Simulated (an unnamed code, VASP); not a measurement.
Hf in VASP and in the unnamed code

```
Hf
1.0
     0.00000    6.24377    0.00000
    -5.40727   -3.12189    0.00000
     0.00000    0.00000   23.65900
Hf
12
Direct
  0.33333 0.16667 0.29587
  0.33333 0.66667 0.29587
  0.83333 0.16667 0.29587
  0.83333 0.66667 0.29587
  0.16667 0.33333 0.39917
  0.17068 0.83701 0.39853
  0.66634 0.32932 0.39853
  0.66299 0.83366 0.39853
  0.33583 0.17167 0.50810
  0.32833 0.66416 0.50810
  0.83584 0.16417 0.50810
  0.83333 0.66667 0.50467
```

Alike in both runs: task single point; functional PBE; k mesh 6 × 6 × 1; occupations methfessel-paxton of order 1, width 0.1 eV; no spin polarisation.

|  | VASP | unnamed code |
| --- | --- | --- |
| version | VASP 6.6.1 | unnamed code |
| potentials or method | VASP PAW PBE potentials, release 64 (Hf_pv) | scalar-relativistic, plane waves, PAW |
| plane-wave cutoff (eV) | 400 | 420 |
| valence electrons in the cell | 120 | 312 |

```csv
,VASP,unnamed code,unnamed code less VASP
gap on the k mesh at the Fermi level (eV),none,none,-
rms of the force components (eV/Å),0.174,0.175,+0.0012
```

Atom by atom the forces differ by 0.018 eV/Å (rms over components). A gap of «none» marks a metal or a gap that the smearing closes. With one functional, cell and mesh, what is left measures potentials, basis and numerics. VASP's potentials hold 120 valence electrons a cell and the unnamed code's 312, so a difference there can come from the potentials and not from the codes. The unnamed code's warnings: xc potential rough in thin density.

Spin-orbit coupling is off throughout.

Run times:

|  | VASP | unnamed code |
| --- | --- | --- |
| wall time | not given | 30 s |
| run on | 1 core | 4 threads |
| processor | virtual AMD Turin | Intel Xeon 6975P-C (Granite Rapids) |
| launch command | `mpirun -np 1 vasp_std > vasp.out` | `dft run input.yaml --threads 4 --pin off --max-ram 11264MiB --backend cpu --events-out ev --progress --plain --runs-dir out` |

Each time is that of a single run on a shared host, so it is rough. A run may also have computed things that aren't shown. The unnamed code was a development build.
